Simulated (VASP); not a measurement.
# InSb in VASP: a series of runs

The runs below take InSb through single point, with PBE+D3(BJ).

Everything below comes from runs of VASP 6.6.1. Logs are shortened: lines on timing, memory, paths and dates and some standing lists are left out, and cuts for length are marked.

### 1 The cell of the first run

The cell holds a slab with vacuum, 4 atoms: a = 4.645 Å, b = 4.645 Å, c = 19.049 Å, α = 90.00°, β = 90.00°, γ = 120.00°.

### 2 Single point, PBE+D3(BJ) (layers slid over each other)

The input, INCAR:

```
  ALGO = Normal
  DIPOL = 0.5 0.5 0.392
  EDIFF = 1E-6
  ENCUT = 400
  GGA = PE
  GGA_COMPAT = F
  IDIPOL = 3
  ISIF = 2
  ISMEAR = 0
  IVDW = 12
  LASPH = T
  LCHARG = F
  LDIPOL = T
  LREAL = F
  LWAVE = F
  NBANDS = 26
  NELM = 120
  NELMDL = -8
  PREC = Accurate
  SIGMA = 0.05
```

The input, KPOINTS:

```
k-points
0
Gamma
  6 6 1
```

The input, POSCAR:

```
InSb
1.0
    4.6453223757      0.0000000000      0.0000000000
   -2.3226611879      4.0229671861      0.0000000000
    0.0000000000      0.0000000000     19.0491149520
In Sb
2 2
Direct
    0.3333333333      0.6666666667      0.2768925217
    0.2222222222      1.1111111111      0.5485354558
    0.6666666667      0.3333333333      0.2362314476
    0.5555555556      0.7777777778      0.5078743816
```

Potentials or basis: VASP PAW PBE potentials, release 64 (In_d, Sb).

Started as:

```sh
$ cat potpaw_PBE.64/In_d/POTCAR potpaw_PBE.64/Sb/POTCAR > POTCAR
$ mpirun -np 1 vasp_std > vasp.out
```

OUTCAR:

```text
EDIFF = 1E-6
   ENCUT = 400
   GGA = PE
   ISIF = 2
   ISMEAR = 0
   IVDW = 12
   LASPH = T
   LREAL = F
   NELM = 120
   NELMDL = -8
   PREC = Accurate
 IVDW          = 12

 ion  position               nearest neighbor table
   1  0.333  0.667  0.277-   3 2.79   3 2.79   3 2.79
   2  0.222  0.111  0.549-   4 2.79   4 2.79   4 2.79
   3  0.667  0.333  0.236-   1 2.79   1 2.79   1 2.79
   4  0.556  0.778  0.508-   2 2.79   2 2.79   2 2.79

  LATTYP: Found a hexagonal cell.
 ALAT       =     4.6453223757
 C/A-ratio  =     4.1007089307

  Lattice vectors:

 A1 = (   4.6453223757,   0.0000000000,   0.0000000000)
 A2 = (  -2.3226611879,   4.0229671861,   0.0000000000)
 A3 = (   0.0000000000,   0.0000000000,  19.0491149520)

Analysis of symmetry for initial positions (statically):
=====================================================================
 Subroutine PRICEL returns:
 Original cell was already a primitive cell.

 Routine SETGRP: Setting up the symmetry group for a
 hexagonal supercell.

 Subroutine GETGRP returns: Found  2 space group operations
 (whereof  2 operations were pure point group operations)
 out of a pool of 24 trial point group operations.

The static configuration has the point symmetry C_1h.

Analysis of symmetry for dynamics (positions and initial velocities):
=====================================================================
 Subroutine PRICEL returns:
 Original cell was already a primitive cell.

 Routine SETGRP: Setting up the symmetry group for a
 hexagonal supercell.

 Subroutine GETGRP returns: Found  2 space group operations
 (whereof  2 operations were pure point group operations)
 out of a pool of 24 trial point group operations.

The dynamic configuration has the point symmetry C_1h.

 Subroutine INISYM returns: Found  2 space group operations
 (whereof  2 operations are pure point group operations),
 and found     1 'primitive' translations

----------------------------------------------------------------------------------------

                                     Primitive cell

  volume of cell :     355.9895

  direct lattice vectors                    reciprocal lattice vectors
     4.645322376  0.000000000  0.000000000     0.215270313  0.124286373  0.000000000
    -2.322661188  4.022967186  0.000000000     0.000000000  0.248572746  0.000000000
     0.000000000  0.000000000 19.049114952     0.000000000  0.000000000  0.052495877

  length of vectors
     4.645322376  4.645322376 19.049114952     0.248572746  0.248572746  0.052495877

  position of ions in fractional coordinates (direct lattice)
     0.333333333  0.666666667  0.276892522
     0.222222222  0.111111111  0.548535456
     0.666666667  0.333333333  0.236231448
     0.555555556  0.777777778  0.507874382

  ion indices of the primitive-cell ions
   primitive index   ion index
                 1           1
                 2           2
                 3           3
                 4           4

----------------------------------------------------------------------------------------

 KPOINTS: k-points

Automatic generation of k-mesh.
 Grid dimensions read from file:
 generate k-points for:    6    6    1

 Generating k-lattice:

  Cartesian coordinates                     Fractional coordinates (reciprocal lattice)
     0.035878385  0.020714395  0.000000000     0.166666667  0.000000000  0.000000000
     0.000000000  0.041428791  0.000000000     0.000000000  0.166666667  0.000000000
     0.000000000  0.000000000  0.052495877     0.000000000  0.000000000  1.000000000

  Length of vectors
     0.041428791  0.041428791  0.052495877

  Shift w.r.t. Gamma in fractional coordinates (k-lattice)
     0.000000000  0.000000000  0.000000000

 Subroutine IBZKPT returns following result:
 ===========================================

 Found     13 irreducible k-points:

 Following reciprocal coordinates:
            Coordinates               Weight
  0.000000  0.000000  0.000000      1.000000
  0.166667 -0.000000  0.000000      2.000000
  0.000000  0.166667  0.000000      4.000000
  0.333333  0.000000  0.000000      2.000000
  0.000000  0.333333  0.000000      4.000000
  0.500000 -0.000000  0.000000      1.000000
  0.000000  0.500000  0.000000      2.000000
  0.166667  0.166667  0.000000      4.000000
 -0.166667  0.333333  0.000000      2.000000
  0.333333  0.166667  0.000000      4.000000
 -0.166667  0.500000  0.000000      4.000000
  0.500000  0.333333  0.000000      4.000000
  0.333333  0.333333  0.000000      2.000000
   k-points           NKPTS =     13   k-points in BZ     NKDIM =     13   number of bands    NBANDS=     26
   number of dos      NEDOS =    301   number of ions     NIONS =      4
   total plane-waves  NPLWV = 113400
   dimension x,y,z NGX =    30 NGY =   30 NGZ =  126
   dimension x,y,z NGXF=    60 NGYF=   60 NGZF=  252
   ions per type =               2   2
   NGX,Y,Z   is equivalent  to a cutoff of  10.74, 10.74, 11.00 a.u.
   NGXF,Y,Z  is equivalent  to a cutoff of  21.47, 21.47, 21.99 a.u.
 SYSTEM =  unknown system
   PREC   = accura    normal or accurate (medium, high low for compatibility)
   ISTART =      0    job   : 0-new  1-cont  2-samecut
   ICHARG =      2    charge: 1-file 2-atom 10-const
   ISPIN  =      1    spin polarized calculation?
   LNONCOLLINEAR =      F non collinear calculations
   LSORBIT =      F    spin-orbit coupling
   LASPH  =      T    aspherical Exc in radial PAW
   ENCUT  =  400.0 eV  29.40 Ry    5.42 a.u.   7.58  7.58 31.06*2*pi/ulx,y,z
   NELM   =    120;   NELMIN=  2; NELMDL= -8     # of ELM steps
   EDIFF  = 0.1E-05   stopping-criterion for ELM
   LREAL  =      F    real-space projection
   EDIFFG = 0.1E-04   stopping-criterion for IOM
   NSW    =      0    number of steps for IOM
   IBRION =     -1    ionic relax: 0-MD 1-quasi-New 2-CG
   NFREE  =      0    steps in history (QN), initial steepest desc. (CG)
   ISIF   =      2    stress and relaxation
   ISYM   =      2    0-nonsym 1-usesym 2-fastsym
   POTIM  = 0.5000    time-step for ionic-motion
   TEBEG  =    0.0;   TEEND  =   0.0 temperature during run
   PSTRESS=    0.0 pullay stress
   NELECT =      36.0000    total number of electrons
   NUPDOWN=      -1.0000    fix difference up-down
   EMIN   =  10.00;   EMAX   =-10.00  energy-range for DOS
   EFERMI =   0.00;   METHOD = LEGACY
   ISMEAR =     0;   SIGMA  =   0.05  broadening in eV -4-tet -1-fermi 0-gaus
   EFERMI_NEDOS =   21; number of points for ismear=-14 and -15
   IALGO  =     38    algorithm
   IMIX   =      4    mixing-type and parameters
     AMIX     =   0.40;   BMIX     =  1.00
     AMIX_MAG =   1.60;   BMIX_MAG =  1.00
  volume/ion in A,a.u.               =      89.00       600.58
  Fermi-wavevector in a.u.,A,eV,Ry     =   0.762717  1.441326  7.915010  0.581737
  Thomas-Fermi vector in A             =   1.862240
   LORBIT       =      0    0 simple, 1 ext, 2 COOP (PROOUT), +10 PAW based schemes
   GGA     = PE    functional components
   LHFCALC =     F    Hartree Fock is set to
   AEXX    =    0.0000 exact exchange contribution
   IVDW    =    12    specifies the selected vdW correction
   LEPSILON=     F    determine dielectric tensor
   LRPA    =     F    only Hartree local field effects (RPA)
 non-spin polarized calculation
 Gauss-broadening in eV      SIGMA  =   0.05
  energy-cutoff  :      400.00
  volume of cell :      355.99
 maximum number of plane-waves:      6493
   NGX = 15   NGY = 15   NGZ = 63

 number of electron      36.0000007 magnetization

 dipolmoment           0.000000      0.000000     -0.142231 electrons x Angstroem

 Free energy of the ion-electron system (eV)
  ---------------------------------------------------
  ext. energy  EPLUGINS =         0.00000000
  ---------------------------------------------------
  free energy    TOTEN  =       -12.41517171 eV

  energy without entropy =      -12.41426212  energy(sigma->0) =      -12.41471692

 E-fermi :  -0.8035     XC(G=0):  -4.2350

 val. band max:       -0.8563356988   @ k =   0.0000   0.0000   0.0000
 cond. band min:      -0.7635442599   @ k =   0.0000   0.0000   0.0000
 fundamental gap:      0.0927914389
 Fermi energy:        -0.8035197916

 k-point     1 :       0.0000    0.0000    0.0000
  band No.  band energies     occupation
      1     -15.7492      2.00000
      2     -15.6852      2.00000
      3     -15.6850      2.00000
      4     -15.6101      2.00000
      5     -15.6090      2.00000
      6     -15.0796      2.00000
[... 18 lines left out ...]
     25       3.2287      0.00000
     26       3.2573      0.00000

 k-point     2 :       0.1667   -0.0000    0.0000
  band No.  band energies     occupation
      1     -15.7444      2.00000
      2     -15.6910      2.00000
      3     -15.6842      2.00000
      4     -15.6129      2.00000
      5     -15.6032      2.00000
      6     -15.0751      2.00000
[... 18 lines left out ...]
     25       3.3267      0.00000
     26       3.4516      0.00000

 k-point     3 :       0.0000    0.1667    0.0000
  band No.  band energies     occupation
      1     -15.7445      2.00000
      2     -15.6910      2.00000
      3     -15.6842      2.00000
      4     -15.6121      2.00000
      5     -15.6039      2.00000
      6     -15.0751      2.00000
[... 18 lines left out ...]
     25       3.3252      0.00000
     26       3.4620      0.00000

 k-point     4 :       0.3333    0.0000    0.0000
  band No.  band energies     occupation
      1     -15.7366      2.00000
      2     -15.7012      2.00000
      3     -15.6832      2.00000
      4     -15.6184      2.00000
      5     -15.5908      2.00000
      6     -15.0685      2.00000
[... 18 lines left out ...]
     25       4.5121      0.00000
     26       4.5225      0.00000

 k-point     5 :       0.0000    0.3333    0.0000
  band No.  band energies     occupation
      1     -15.7373      2.00000
      2     -15.7008      2.00000
      3     -15.6833      2.00000
      4     -15.6173      2.00000
      5     -15.5914      2.00000
      6     -15.0688      2.00000
[... 18 lines left out ...]
     25       4.4967      0.00000
     26       4.5455      0.00000

 k-point     6 :       0.5000   -0.0000    0.0000
  band No.  band energies     occupation
      1     -15.7348      2.00000
      2     -15.7044      2.00000
      3     -15.6829      2.00000
      4     -15.6210      2.00000
      5     -15.5842      2.00000
      6     -15.0675      2.00000
[... 18 lines left out ...]
     25       4.7808      0.00000
     26       4.7992      0.00000

 k-point     7 :       0.0000    0.5000    0.0000
  band No.  band energies     occupation
      1     -15.7359      2.00000
      2     -15.7037      2.00000
      3     -15.6831      2.00000
      4     -15.6199      2.00000
      5     -15.5847      2.00000
      6     -15.0681      2.00000
[... 18 lines left out ...]
     25       4.8038      0.00000
     26       5.0095      0.00000

 k-point     8 :       0.1667    0.1667    0.0000
  band No.  band energies     occupation
      1     -15.7376      2.00000
      2     -15.6989      2.00000
      3     -15.6840      2.00000
      4     -15.6159      2.00000
      5     -15.5952      2.00000
      6     -15.0689      2.00000
[... 18 lines left out ...]
     25       3.6229      0.00000
     26       4.1719      0.00000

 k-point     9 :      -0.1667    0.3333    0.0000
  band No.  band energies     occupation
      1     -15.7380      2.00000
      2     -15.6989      2.00000
      3     -15.6839      2.00000
      4     -15.6152      2.00000
      5     -15.5956      2.00000
      6     -15.0691      2.00000
[... 18 lines left out ...]
     25       3.6313      0.00000
     26       4.0934      0.00000

 k-point    10 :       0.3333    0.1667    0.0000
  band No.  band energies     occupation
      1     -15.7314      2.00000
      2     -15.7055      2.00000
      3     -15.6845      2.00000
      4     -15.6191      2.00000
      5     -15.5869      2.00000
      6     -15.0640      2.00000
[... 18 lines left out ...]
     25       4.2314      0.00000
     26       4.7895      0.00000

 k-point    11 :      -0.1667    0.5000    0.0000
  band No.  band energies     occupation
      1     -15.7322      2.00000
      2     -15.7050      2.00000
      3     -15.6845      2.00000
      4     -15.6183      2.00000
      5     -15.5874      2.00000
      6     -15.0645      2.00000
[... 18 lines left out ...]
     25       4.2593      0.00000
     26       4.7889      0.00000

 k-point    12 :       0.5000    0.3333    0.0000
  band No.  band energies     occupation
      1     -15.7320      2.00000
      2     -15.7050      2.00000
      3     -15.6846      2.00000
      4     -15.6185      2.00000
      5     -15.5873      2.00000
      6     -15.0643      2.00000
[... 18 lines left out ...]
     25       4.2480      0.00000
     26       4.8037      0.00000

 k-point    13 :       0.3333    0.3333    0.0000
  band No.  band energies     occupation
      1     -15.7264      2.00000
      2     -15.7086      2.00000
      3     -15.6860      2.00000
      4     -15.6181      2.00000
      5     -15.5869      2.00000
      6     -15.0595      2.00000
[... 18 lines left out ...]
     25       4.4135      0.00000
     26       4.7265      0.00000

------------------------ aborting loop because EDIFF is reached ----------------------------------------

 vacuum level on the upper side and lower side of the slab       (xc-potential included)        -0.681         0.568

 Edisp (eV)   -0.71302

 E8    (eV) :    -0.3501

  FORCE on cell =-STRESS in cart. coord.  units (eV):
  Direction    XX          YY          ZZ          XY          YZ          ZX
  --------------------------------------------------------------------------------------
  -------------------------------------------------------------------------------------
  Total      -0.07336    -0.04185    -0.84717    -0.02729    -0.05199    -0.09005
  in kB      -0.33017    -0.18835    -3.81279    -0.12282    -0.23398    -0.40526
  external pressure =       -1.44 kB  Pullay stress =        0.00 kB

 VOLUME and BASIS-vectors are now :
 -----------------------------------------------------------------------------
  energy-cutoff  :      400.00
  volume of cell :      355.99
      direct lattice vectors                 reciprocal lattice vectors
     4.645322376  0.000000000  0.000000000     0.215270313  0.124286373  0.000000000
    -2.322661188  4.022967186  0.000000000     0.000000000  0.248572746  0.000000000
     0.000000000  0.000000000 19.049114952     0.000000000  0.000000000  0.052495877

 POSITION                                       TOTAL-FORCE (eV/Angst)
 -----------------------------------------------------------------------------------
     -0.00000      2.68198      5.27456         0.011915      0.006879      0.173058
      0.77422      0.44700     10.44911         0.012006      0.006932     -0.038458
      2.32266      1.34099      4.50000         0.009105      0.005257      0.002510
      0.77422      3.12897      9.67456        -0.033026     -0.019068     -0.137110
 -----------------------------------------------------------------------------------
    total drift:                                0.000418      0.000239     -0.000735

  FREE ENERGIE OF THE ION-ELECTRON SYSTEM (eV)
  ---------------------------------------------------
  free  energy   TOTEN  =       -13.1281874992 eV

  energy  without entropy=      -13.1272779153  energy(sigma->0) =      -13.12773271

 vacuum level on the upper side and lower side of the slab         2.848         4.190
```

Run time: 2.5 min. Hardware: 1 thread of Intel Xeon 8481C, shared host; peak memory 0.37 GiB.

Results:

```
Free energy                : -13.1282 eV
Largest force              : 0.174 eV/Å
Band gap on the k mesh     : 0.09 eV
Dispersion energy per atom : -0.178 eV
```

Forces in eV/Å, atoms in the order of the input:
```
In   0.012  0.007  0.173
In   0.012  0.007 -0.038
Sb   0.009  0.005  0.003
Sb  -0.033 -0.019 -0.137
```

Levels at points of the mesh, in eV from the valence-band top:
```csv
k point,band 16,band 17,band 18,band 19,band 20,band 21
"(0.00, 0.00, 0.00)",-0.67,0.00,0.00,0.09,0.74,2.08
"(0.50, 0.00, 0.00)",-1.31,-1.16,-0.47,0.62,1.29,1.66
"(0.00, 0.50, 0.00)",-1.26,-1.15,-0.55,0.58,1.36,1.66
```

Caveat: the cell differs from its parent crystal (layers slid over each other); semilocal functionals underestimate gaps, and a narrow one can read as zero; spin-orbit coupling is left out, which moves the levels of the heavy elements.

(Part 1 of 2 ends here.)
